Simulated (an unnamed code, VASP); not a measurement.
Ti in VASP and in the unnamed code

```
Ti
1.0
     2.73826    0.00000    0.00000
    -1.36913    2.37141    0.00000
     0.00000    0.00000    2.71527
Ti
1
Direct
  0.00000 0.00000 0.00000
```

Alike in both runs: functional PBE; k mesh 6 × 6 × 8; occupations gaussian, width 0.1 eV; no spin polarisation.

The unnamed code relaxed the structure, and its values are those at the end. VASP's run is a single point on that final structure, the one shown.

|  | VASP | unnamed code |
| --- | --- | --- |
| version | VASP 6.6.1 | unnamed code |
| potentials or method | VASP PAW PBE potentials, release 64 (Ti_sv) | scalar-relativistic, plane waves, PAW |
| plane-wave cutoff (eV) | 520 | 420 |
| valence electrons in the cell | 12 | 12 |

|  | VASP | unnamed code | unnamed code less VASP |
| --- | --- | --- | --- |
| gap on the k mesh at the Fermi level (eV) | none | none | - |
| pressure (GPa) | -0.1 | 0.0 | +0.17 |

A gap of «none» marks a metal or a gap that the smearing closes. With one functional, cell and mesh, what is left measures potentials, basis and numerics.

The k mesh is coarse, so the values compare programs but aren't converged.

Time and hardware:

|  | VASP | unnamed code |
| --- | --- | --- |
| wall time | not given | 11 s |
| run on | 1 core | 1 thread |
| processor | AMD EPYC 9R45 (Zen 5) | Arm Neoverse N1 |
| launch command | `mpirun -np 1 vasp_std > vasp.out` | `dft run input.yaml --threads 1 --pin off --max-ram 2560MiB --backend cpu --events-out ev --progress --plain --runs-dir out` |

Each time is that of a single run on a host shared with other jobs, which can slow it. The unnamed code's time covers its whole relaxation, of 11 steps. The unnamed code was a development build.
